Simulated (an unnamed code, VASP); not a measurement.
One calculation of SiGe, two programs

INCAR

```
SYSTEM = SiGe
PREC = Accurate ; ENCUT = 520
EDIFF = 1E-6 ; ISMEAR = 0
SIGMA = 0.1 ; LREAL = .FALSE.
LASPH = .TRUE. ; NELM = 100
ALGO = Normal ; ISIF = 2
LWAVE = .FALSE. ; LCHARG = .FALSE.
GGA = PE ; NBANDS = 26
```

KPOINTS

```
regular mesh
0
G
  6 6 4
  0 0 0
```

POSCAR

```
SiGe
1.0
    4.8938079500      0.0000000000      0.0000000000
   -2.4469039800      4.2381620100      0.0000000000
    0.0000000000      0.0000000000      3.7778843400
Si Ge
2 2
Direct
    0.0000000000      0.0000000000      0.2500000000
    0.0000000000      0.0000000000      0.7500000000
    0.3333333300      0.6666666700      0.2500000000
    0.6666666700      0.3333333300      0.7500000000
```

Input for the unnamed code:

```yaml
crystal:
  lattice:
    - [4.89380795, 0.0, 0.0]
    - [-2.44690398, 4.23816201, 0.0]
    - [0.0, 0.0, 3.77788434]
  atoms:
    - { symbol: Si, position: [0.0, 0.0, 0.25] }
    - { symbol: Si, position: [0.0, 0.0, 0.75] }
    - { symbol: Ge, position: [0.33333333, 0.66666667, 0.25] }
    - { symbol: Ge, position: [0.66666667, 0.33333333, 0.75] }
basis:
  ecutwfc: 420
kpoints:
  mp_grid: { grid: [6, 6, 4] }
hamiltonian:
  xc: pbe
scf:
  occupations: { method: gaussian, width: 0.1 }
  lower_state_search: "off"
output:
  forces: true
  stress: true
  eigenvalues: true
```

Change from the starting cell: species swapped into the LiB type (P6_3/mmc, No. 194).

Alike in both runs: task single point; functional PBE; k mesh 6 × 6 × 4; occupations gaussian, width 0.1 eV; no spin polarisation.

```csv
,VASP,unnamed code
version,VASP 6.6.1,unnamed code
potentials or method,"VASP PAW PBE potentials, release 64 (Si, Ge_d), cutoff 520 eV","scalar-relativistic, plane waves, PAW"
valence electrons in the cell,36,36
```

```csv
,VASP,unnamed code,unnamed code less VASP
gap on the k mesh at the Fermi level (eV),none,none,-
pressure (GPa),17.9,18.1,+0.20
"traceless stress, the component that is largest in VASP (GPa)",49.38,49.69,+0.312
```

A gap of «none» marks a metal or a gap that the smearing closes. The functional is the same, so the differences come from potentials, cutoffs and numerics.

The k mesh is coarse, so the values compare programs but aren't converged.

How long it took:

- unnamed code: 2.1 s of wall time on 1 thread of an Arm Neoverse V2, started by `dft run input.yaml --threads 1 --pin off --max-ram 2048MiB --backend cpu --events-out ev --progress --plain --runs-dir out`.

Each run was timed once on a shared host, so it is rough. A run may also have computed things that aren't shown. The unnamed code was a development build. These times show the scale of the cost.
